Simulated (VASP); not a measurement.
Write the native input for VASP 6.6.1 that does the following.

- Task: single point
- Functional: PBEsol
- Potentials or basis: VASP PAW PBE potentials, release 64 (S, Mo_sv)
- Cutoff: 400 eV
- k mesh: 9 × 9 × 1
- Occupations: tetrahedron
- Spin: no spin polarisation
- Dipole correction: yes
- Further INCAR settings: ALGO = Normal; EDIFF = 1e-06; NBANDS = 49; NELMDL = -8

The structure of MoS2 lies in POSCAR:

```
MoS2
1.0
    3.1414322091      0.0000000000      0.0000000000
   -1.5707161046      2.7205600974      0.0000000000
    0.0000000000      0.0000000000     30.6970122376
S Mo
6 3
Direct
    0.6666666667      0.3333333333      0.2443234521
    0.6666666667      0.3333333333      0.3459031328
    0.3333333333      0.6666666667      0.4492101597
    0.3333333333      0.6666666667      0.5507898403
    0.6666666667      0.3333333333      0.6540968672
    0.6666666667      0.3333333333      0.7556765479
    0.3333333333      0.6666666667      0.2951132924
    0.6666666667      0.3333333333      0.5000000000
    0.3333333333      0.6666666667      0.7048867076
```

The input as run:

INCAR

```
SYSTEM = MoS2
ALGO = Normal
DIPOL = 0.5 0.5 0.500
EDIFF = 1E-6
ENCUT = 400
GGA = PS
GGA_COMPAT = .False.
IDIPOL = 3
ISIF = 2
ISMEAR = -4
LASPH = .True.
LCHARG = .False.
LDIPOL = .True.
LREAL = .False.
LWAVE = .False.
NBANDS = 49
NELM = 120
NELMDL = -8
PREC = Accurate
SIGMA = 0.05
```

KPOINTS

```
k-points
0
Gamma
  9 9 1
  0 0 0
```

Potentials or basis: VASP PAW PBE potentials, release 64 (S, Mo_sv).

Run with:

```console
$ cat potpaw_PBE.64/S/POTCAR potpaw_PBE.64/Mo_sv/POTCAR > POTCAR
$ mpirun -np 1 vasp_std > vasp.out
```

It gave:

- Largest force: 0.023 eV/Å
- Band gap on the k mesh: 1.28 eV (least direct gap 1.76 eV)

Caveat: the PAW data sets were made with another functional, which shifts forces and pressure a little.

It took 2.8 min on 1 thread of Intel(R) Xeon(R) Processor (Emerald Rapids), with other jobs on the host, peak memory 0.31 GiB.
